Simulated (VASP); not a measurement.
Write the native input for VASP 6.6.1 that does the following.

| Property | Result |
| --- | --- |
| Task | single point |
| Functional | PBE |
| Potentials or basis | VASP PAW PBE potentials, release 64 (La) |
| Cutoff | 500 eV |
| k mesh | 6 × 6 × 2 |
| Occupations | gaussian, width 0.05 eV |
| Spin | no spin polarisation |
| Dipole correction | no |
| Further INCAR settings | ALGO = Normal; EDIFF = 1e-06; NBANDS = 30 |

The structure of La lies in POSCAR:

```
La
1.0
    3.7700000000      0.0000000000      0.0000000000
   -1.8850000000      3.2649157723      0.0000000000
    0.0000000000      0.0000000000     12.1300000000
La
4
Direct
    0.0000000000      0.0000000000      0.0000000000
    0.0000000000      0.0000000000      0.5000000000
    0.3333333333      0.6666666667      0.2500000000
    0.6666666667      0.3333333333      0.7500000000
```

The input as run:

INCAR

```
SYSTEM = La
ALGO     = Normal         ! electronic algorithm
EDIFF    = 1E-6           ! SCF threshold, eV
ENCUT    = 500            ! plane-wave cutoff, eV
GGA      = PE             ! functional
GGA_COMPAT= .FALSE.      
ISIF     = 2              ! what is computed and relaxed
ISMEAR   = 0              ! smearing method
LASPH    = .TRUE.         ! aspherical terms in the spheres
LCHARG   = .FALSE.        ! write CHGCAR
LMAXMIX  = 6              ! l up to which the mixer works
LREAL    = .FALSE.        ! projectors in reciprocal space
LWAVE    = .FALSE.        ! write WAVECAR
NBANDS   = 30             ! bands
NELM     = 200            ! most SCF steps
PREC     = Accurate       ! precision mode
SIGMA    = 0.05           ! smearing width, eV
```

KPOINTS

```
k-points
0
G
  6 6 2
  0 0 0
```

Potentials or basis: VASP PAW PBE potentials, release 64 (La).

The run is started by

```bash
$ cat potpaw_PBE.64/La/POTCAR > POTCAR
$ mpirun -np 1 vasp_std > vasp.out
```

Results of the run:

- Pressure: 0.1 GPa
- Band gap on the k mesh: zero (bands 22 and 23 overlap by 1.00 eV)

Caveat: spin-orbit coupling is left out, which moves the levels of the heavy elements.

Wall time 2.9 min on 1 thread of Intel Xeon 8481C (shared host), peak memory 0.26 GiB.
